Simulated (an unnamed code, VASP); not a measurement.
## One calculation of TaW2, two programs

```xyz
3
Lattice="4.7683 0.0000 0.0000 -2.3841 4.1294 0.0000 0.0000 0.0000 2.6210" Properties=species:S:1:pos:R:3 pbc="T T T"
Ta    0.0000    0.0000    0.0000
W     0.0000    2.7530    1.3105
W     2.3841    1.3765    1.3105
```

Change from the starting cell: species swapped into the TbGa2 type (P6/mmm, No. 191).

Alike in both runs: functional PBE; k mesh 12 × 12 × 18; occupations gaussian, width 0.1 eV; no spin polarisation.

The unnamed code relaxed the structure, and its values are those at the end. VASP's run is a single point on that final structure, the one shown.

|  | VASP | unnamed code |
| --- | --- | --- |
| version | VASP 6.6.1 | unnamed code |
| potentials or method | VASP PAW PBE potentials, release 64 (Ta_pv, W_sv) | scalar-relativistic, plane waves, PAW |
| plane-wave cutoff (eV) | 520 | 420 |
| valence electrons in the cell | 39 | 41 |

|  | VASP | unnamed code | unnamed code less VASP |
| --- | --- | --- | --- |
| gap on the k mesh at the Fermi level (eV) | none | none | - |
| pressure (GPa) | 0.4 | 0.0 | -0.39 |

A gap of «none» marks a metal or a gap that the smearing closes. The functional is the same, so the differences come from potentials, cutoffs and numerics. VASP's potentials hold 39 valence electrons a cell and the unnamed code's 41, so a difference there can come from the potentials and not from the codes.

Spin-orbit coupling is off throughout.

Time and hardware:

|  | unnamed code | VASP |
| --- | --- | --- |
| wall time | 123 s | not given |
| run on | 1 thread | 1 core |
| processor | AMD EPYC (Zen 3) | Intel Xeon Platinum 8259CL (Skylake/Cascade Lake) |
| launch command | `dft run input.yaml --threads 1 --pin off --max-ram 2560MiB --backend cpu --events-out ev --progress --plain --runs-dir out` | `mpirun -np 1 vasp_std > vasp.out` |

Each run was timed once on a host shared with other jobs, which can slow it. The unnamed code's time covers its whole relaxation, of 5 steps. The unnamed code was a development build.
